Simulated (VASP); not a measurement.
# InSe2 (P2_1/m) in VASP: single point with PBEsol

Aim: the single point of InSe2 with PBEsol.

Everything below comes from runs of VASP 6.6.1. Logs are shortened: lines on timing, memory, paths and dates and some standing lists are left out, and cuts for length are marked.

## (1) The cell of the first run

It takes space group P2_1/m (No. 11, monoclinic). The conventional cell has a = 3.833 Å, b = 3.833 Å, c = 9.341 Å, α = 90.00°, β = 90.00°, γ = 90.00°. Within 3.7 Å of In (site symmetry m) lie 9 Se at 2.79 to 3.43 Å. Within 3.7 Å of Se (site symmetry m) lie 5 In at 2.79 to 3.16 Å and 4 Se at 3.68 Å. Within 3.4 Å of Se (site symmetry m) lie 4 Se at 2.54 to 2.89 Å and 3 In at 3.28 to 3.36 Å.

## (2) Single point, PBEsol (mode 17 (192.5 1/cm) frozen in, largest displacement +0.125 Å)

INCAR reads:

```
SYSTEM = InSe2
PREC = Accurate
ENCUT = 520
EDIFF = 1E-7
ISMEAR = 0
SIGMA = 0.15
LREAL = .False.
LASPH = .True.
NELM = 100
ALGO = Normal
ISIF = 2
LWAVE = .False.
LCHARG = .True.
GGA = PS
LELF = .True.
LVHAR = .True.
NBANDS = 34
```

KPOINTS reads:

```
Automatic mesh
0
Gamma
  12 12 6
  0 0 0
```

POSCAR reads:

```
InSe2
1.0
    3.8327851473      0.0000000000      0.0000000000
    0.0000000000      3.8327851473      0.0000000000
    0.0000000000      0.0000000000      9.3405131992
In Se
2 4
Direct
    0.0009460537      0.5000000000      0.7051148767
    0.4990539463      0.0000000000      0.2948851233
    0.0002776954      0.5000000000      0.3669879178
    0.4997223046      0.0000000000      0.6330120822
    0.0326133595      0.0000000000      0.0000000000
    0.4673866405      0.5000000000      0.0000000000
```

Potentials or basis: VASP PAW PBE potentials, release 64 (In_d, Se).

On the command line:

```bash
> cat potpaw_PBE.64/In_d/POTCAR potpaw_PBE.64/Se/POTCAR > POTCAR
> mpirun -np 1 vasp_std > vasp.out
```

OUTCAR:

```text
SYSTEM = InSe2
   PREC = Accurate
   ENCUT = 520
   EDIFF = 1E-7
   ISMEAR = 0
   LREAL = .False.
   LASPH = .True.
   NELM = 100
   ISIF = 2
   GGA = PS

 ion  position               nearest neighbor table
   1  0.001  0.500  0.705-   4 2.79   4 2.79   4 2.80   4 2.80   3 3.16   6 3.28   5 3.36   5 3.36

   2  0.499  0.000  0.295-   3 2.79   3 2.79   3 2.80   3 2.80   4 3.16   5 3.28   6 3.36   6 3.36

   3  0.000  0.500  0.367-   2 2.79   2 2.79   2 2.80   2 2.80   1 3.16
   4  0.500  0.000  0.633-   1 2.79   1 2.79   1 2.80   1 2.80   2 3.16
   5  0.033  0.000  0.000-   6 2.54   6 2.54   2 3.28   1 3.36   1 3.36
   6  0.467  0.500  0.000-   5 2.54   5 2.54   1 3.28   2 3.36   2 3.36

  LATTYP: Found a simple tetragonal cell.
 ALAT       =     3.8327851473
 C/A-ratio  =     2.4370041211

  Lattice vectors:

 A1 = (   3.8327851473,   0.0000000000,   0.0000000000)
 A2 = (   0.0000000000,   3.8327851473,   0.0000000000)
 A3 = (   0.0000000000,   0.0000000000,   9.3405131992)

Analysis of symmetry for initial positions (statically):
=====================================================================
 Subroutine PRICEL returns:
 Original cell was already a primitive cell.

 Routine SETGRP: Setting up the symmetry group for a
 simple tetragonal supercell.

 Subroutine GETGRP returns: Found  4 space group operations
 (whereof  2 operations were pure point group operations)
 out of a pool of 16 trial point group operations.

The static configuration has the point symmetry C_1h.
 The point group associated with its full space group is C_2h.

Analysis of symmetry for dynamics (positions and initial velocities):
=====================================================================
 Subroutine PRICEL returns:
 Original cell was already a primitive cell.

 Routine SETGRP: Setting up the symmetry group for a
 simple tetragonal supercell.

 Subroutine GETGRP returns: Found  4 space group operations
 (whereof  2 operations were pure point group operations)
 out of a pool of 16 trial point group operations.

The dynamic configuration has the point symmetry C_1h.
 The point group associated with its full space group is C_2h.

 Subroutine INISYM returns: Found  4 space group operations
 (whereof  2 operations are pure point group operations),
 and found     1 'primitive' translations

----------------------------------------------------------------------------------------

                                     Primitive cell

  volume of cell :     137.2144

  direct lattice vectors                    reciprocal lattice vectors
     3.832785147  0.000000000  0.000000000     0.260906876  0.000000000  0.000000000
     0.000000000  3.832785147  0.000000000     0.000000000  0.260906876  0.000000000
     0.000000000  0.000000000  9.340513199     0.000000000  0.000000000  0.107060499

  length of vectors
     3.832785147  3.832785147  9.340513199     0.260906876  0.260906876  0.107060499

  position of ions in fractional coordinates (direct lattice)
     0.000946054  0.500000000  0.705114877
     0.499053946  0.000000000  0.294885123
     0.000277695  0.500000000  0.366987918
     0.499722305  0.000000000  0.633012082
     0.032613359  0.000000000  0.000000000
     0.467386641  0.500000000  0.000000000

  ion indices of the primitive-cell ions
   primitive index   ion index
                 1           1
                 2           2
                 3           3
                 4           4
                 5           5
                 6           6

----------------------------------------------------------------------------------------

 KPOINTS: Automatic mesh

Automatic generation of k-mesh.
 Grid dimensions read from file:
 generate k-points for:   12   12    6

 Generating k-lattice:

  Cartesian coordinates                     Fractional coordinates (reciprocal lattice)
     0.021742240  0.000000000  0.000000000     0.083333333  0.000000000  0.000000000
     0.000000000  0.021742240  0.000000000     0.000000000  0.083333333  0.000000000
     0.000000000  0.000000000  0.017843416     0.000000000  0.000000000  0.166666667

  Length of vectors
     0.021742240  0.021742240  0.017843416

  Shift w.r.t. Gamma in fractional coordinates (k-lattice)
     0.000000000  0.000000000  0.000000000

 Subroutine IBZKPT returns following result:
 ===========================================

 Found    266 irreducible k-points:

 Following reciprocal coordinates:
            Coordinates               Weight
  0.000000  0.000000  0.000000      1.000000
  0.083333  0.000000  0.000000      2.000000
  0.000000  0.083333  0.000000      2.000000
  0.166667  0.000000  0.000000      2.000000
  0.000000  0.166667  0.000000      2.000000
  0.250000  0.000000  0.000000      2.000000
[... 16 lines left out ...]
  0.500000  0.083333  0.000000      2.000000
 -0.083333  0.500000  0.000000      2.000000
 [... further k-points ...]
   k-points           NKPTS =    266   k-points in BZ     NKDIM =    266   number of bands    NBANDS=     34
   number of dos      NEDOS =    301   number of ions     NIONS =      6
   total plane-waves  NPLWV =  63000
   dimension x,y,z NGX =    30 NGY =   30 NGZ =   70
   dimension x,y,z NGXF=    60 NGYF=   60 NGZF=  140
   ions per type =               2   4
   NGX,Y,Z   is equivalent  to a cutoff of  13.01, 13.01, 12.46 a.u.
   NGXF,Y,Z  is equivalent  to a cutoff of  26.02, 26.02, 24.92 a.u.
 SYSTEM =  InSe2
   PREC   = accura    normal or accurate (medium, high low for compatibility)
   ISTART =      0    job   : 0-new  1-cont  2-samecut
   ICHARG =      2    charge: 1-file 2-atom 10-const
   ISPIN  =      1    spin polarized calculation?
   LNONCOLLINEAR =      F non collinear calculations
   LSORBIT =      F    spin-orbit coupling
   LASPH  =      T    aspherical Exc in radial PAW
   ENCUT  =  520.0 eV  38.22 Ry    6.18 a.u.   7.13  7.13 17.37*2*pi/ulx,y,z
   NELM   =    100;   NELMIN=  2; NELMDL= -5     # of ELM steps
   EDIFF  = 0.1E-06   stopping-criterion for ELM
   LREAL  =      F    real-space projection
   EDIFFG = 0.1E-05   stopping-criterion for IOM
   NSW    =      0    number of steps for IOM
   IBRION =     -1    ionic relax: 0-MD 1-quasi-New 2-CG
   NFREE  =      0    steps in history (QN), initial steepest desc. (CG)
   ISIF   =      2    stress and relaxation
   ISYM   =      2    0-nonsym 1-usesym 2-fastsym
   POTIM  = 0.5000    time-step for ionic-motion
   TEBEG  =    0.0;   TEEND  =   0.0 temperature during run
   PSTRESS=    0.0 pullay stress
   NELECT =      50.0000    total number of electrons
   NUPDOWN=      -1.0000    fix difference up-down
   EMIN   =  10.00;   EMAX   =-10.00  energy-range for DOS
   EFERMI =   0.00;   METHOD = LEGACY
   ISMEAR =     0;   SIGMA  =   0.15  broadening in eV -4-tet -1-fermi 0-gaus
   EFERMI_NEDOS =   21; number of points for ismear=-14 and -15
   IALGO  =     38    algorithm
   IMIX   =      4    mixing-type and parameters
     AMIX     =   0.40;   BMIX     =  1.00
     AMIX_MAG =   1.60;   BMIX_MAG =  1.00
  volume/ion in A,a.u.               =      22.87       154.33
  Fermi-wavevector in a.u.,A,eV,Ry     =   1.169315  2.209685 18.603220  1.367298
  Thomas-Fermi vector in A             =   2.305790
   LORBIT       =      0    0 simple, 1 ext, 2 COOP (PROOUT), +10 PAW based schemes
   GGA     = PS    functional components
   LHFCALC =     F    Hartree Fock is set to
   AEXX    =    0.0000 exact exchange contribution
   IVDW    =     0    specifies the selected vdW correction
   LEPSILON=     F    determine dielectric tensor
   LRPA    =     F    only Hartree local field effects (RPA)
 non-spin polarized calculation
 Gauss-broadening in eV      SIGMA  =   0.15
  energy-cutoff  :      520.00
  volume of cell :      137.21
 maximum number of plane-waves:      3724
 NGX is ok and might be reduce to    30
   NGX = 15   NGY = 15   NGZ = 35

 number of electron      49.9999985 magnetization

 Free energy of the ion-electron system (eV)
  ---------------------------------------------------
  ext. energy  EPLUGINS =         0.00000000
  ---------------------------------------------------
  free energy    TOTEN  =       -22.60864681 eV

  energy without entropy =      -22.58769781  energy(sigma->0) =      -22.59817231

 E-fermi :   5.5871     XC(G=0): -10.3300

 val. band max:        5.5796232308   @ k =   0.4167   0.2500   0.5000
 cond. band min:       5.5901740745   @ k =  -0.4167  -0.2500   0.1667
 fundamental gap:      0.0105508437
 Fermi energy:         5.5871125044

 k-point     1 :       0.0000    0.0000    0.0000
  band No.  band energies     occupation
      1     -10.1492      2.00000
      2      -9.0402      2.00000
      3      -8.9759      2.00000
      4      -8.7719      2.00000
      5      -8.7669      2.00000
      6      -8.7168      2.00000
[... 26 lines left out ...]
     33      11.8159      0.00000
     34      11.9407      0.00000

 k-point     2 :       0.0833    0.0000    0.0000
  band No.  band energies     occupation
      1     -10.0965      2.00000
      2      -9.0272      2.00000
      3      -8.9588      2.00000
      4      -8.7671      2.00000
      5      -8.7620      2.00000
      6      -8.7188      2.00000
[... 26 lines left out ...]
     33      11.6991      0.00000
     34      11.7950      0.00000

 k-point     3 :       0.0000    0.0833    0.0000
  band No.  band energies     occupation
      1     -10.0896      2.00000
      2      -9.0272      2.00000
      3      -8.9588      2.00000
      4      -8.7671      2.00000
      5      -8.7620      2.00000
      6      -8.7206      2.00000
[... 26 lines left out ...]
     33      11.7511      0.00000
     34      11.7962      0.00000
[... 704 lines left out ...]
 k-point    23 :       0.5000    0.0833    0.0000
  band No.  band energies     occupation
      1      -8.9847      2.00000
      2      -8.8775      2.00000
      3      -8.8669      2.00000
      4      -8.7859      2.00000
      5      -8.7804      2.00000
      6      -8.7758      2.00000
[... 26 lines left out ...]
     33      11.2423      0.00000
     34      11.5054      0.00000

 k-point    24 :      -0.0833    0.5000    0.0000
  band No.  band energies     occupation
      1      -8.8767      2.00000
      2      -8.8767      2.00000
      3      -8.8032      2.00000
      4      -8.8032      2.00000
      5      -8.7805      2.00000
      6      -8.7805      2.00000
[... 26 lines left out ...]
     33      11.4038      0.00000
     34      11.4038      0.00000

 [... further k-points ...]
[... 5 lines left out ...]
  --------------------------------------------------------------------------------------
  -------------------------------------------------------------------------------------
  Total        0.6300026      1.2903631      0.3477494      0.0000000      0.0000000      0.2681255
  in kB        7.3561948     15.0668622      4.0604788      0.0000000      0.0000000      3.1307545
  external PRESSURE =       8.8278453 kB  Pullay stress =       0.0000000 kB

 VOLUME and BASIS-vectors are now :
 -----------------------------------------------------------------------------
  energy-cutoff  :      520.00
  volume of cell :      137.21
      direct lattice vectors                 reciprocal lattice vectors
     3.832785147  0.000000000  0.000000000     0.260906876  0.000000000  0.000000000
     0.000000000  3.832785147  0.000000000     0.000000000  0.260906876  0.000000000
     0.000000000  0.000000000  9.340513199     0.000000000  0.000000000  0.107060499

 POSITION                                       TOTAL-FORCE (eV/Angst)
 -----------------------------------------------------------------------------------
      0.00363      1.91639      6.58613        -0.054569      0.000000     -0.084072
      1.91277      0.00000      2.75438         0.054569      0.000000      0.084072
      0.00106      1.91639      3.42786        -0.009678      0.000000     -0.028027
      1.91533      0.00000      5.91266         0.009678      0.000000      0.028027
      0.12500      0.00000      0.00000        -1.146707      0.000000     -0.015758
      1.79139      1.91639      0.00000         1.146707      0.000000      0.015758
 -----------------------------------------------------------------------------------
    total drift:                                0.000000     -0.000000      0.000000

  FREE ENERGIE OF THE ION-ELECTRON SYSTEM (eV)
  ---------------------------------------------------
  free  energy   TOTEN  =       -22.6086468130 eV

  energy  without entropy=      -22.5876978078  energy(sigma->0) =      -22.59817231
```

It took 17 min on 1 thread of Intel Xeon Platinum 8259CL at 2.50GHz (Skylake/Cascade Lake), shared host; peak memory 0.98 GiB.

What came out:

```
Free energy            : -22.6086 eV
Pressure               : 0.9 GPa
Largest force          : 1.147 eV/Å
Band gap on the k mesh : zero (band 25 reaches 6.36 eV, above the bottom of band 26 at 4.22 eV)
```

Forces in eV/Å, atoms in the order of the input:
```
In  -0.055  0.000 -0.084
In   0.055  0.000  0.084
Se  -0.010  0.000 -0.028
Se   0.010  0.000  0.028
Se  -1.147  0.000 -0.016
Se   1.147  0.000  0.016
```

Stress tensor (GPa, compression positive):
```
0.74 0.00 0.31
0.00 1.51 0.00
0.31 0.00 0.41
```

Levels at points of the mesh, in eV from the Fermi level:
```csv
k point,band 22,band 23,band 24,band 25,band 26,band 27,band 28,band 29
"(0.00, 0.00, 0.00)",-1.87,-1.70,-1.70,0.23,0.62,1.91,3.08,3.97
"(0.50, 0.00, 0.00)",-1.49,-1.25,-1.05,-0.92,-0.73,1.85,2.04,3.15
"(0.00, 0.50, 0.00)",-2.17,-0.95,-0.95,-0.65,-0.65,1.97,1.97,3.15
"(0.50, 0.50, 0.00)",-3.70,-1.64,-1.64,-0.97,-0.97,2.67,2.67,3.92
"(0.00, 0.00, 0.50)",-1.63,-1.62,-0.94,0.23,0.82,1.72,2.05,3.08
"(0.50, 0.00, 0.50)",-1.07,-1.01,-0.92,-0.79,-0.73,1.13,1.38,3.69
"(0.00, 0.50, 0.50)",-1.11,-0.92,-0.92,-0.73,-0.73,1.29,1.29,3.69
"(0.50, 0.50, 0.50)",-3.50,-2.04,-2.04,-1.37,-1.37,3.66,3.66,4.86
```

Caveat: the cell differs from its parent crystal (mode 17 (192.5 1/cm) frozen in, largest displacement +0.125 Å); the PAW data sets were made with another functional, which shifts forces and pressure a little; spin-orbit coupling is left out, which moves the levels of the heavy elements.
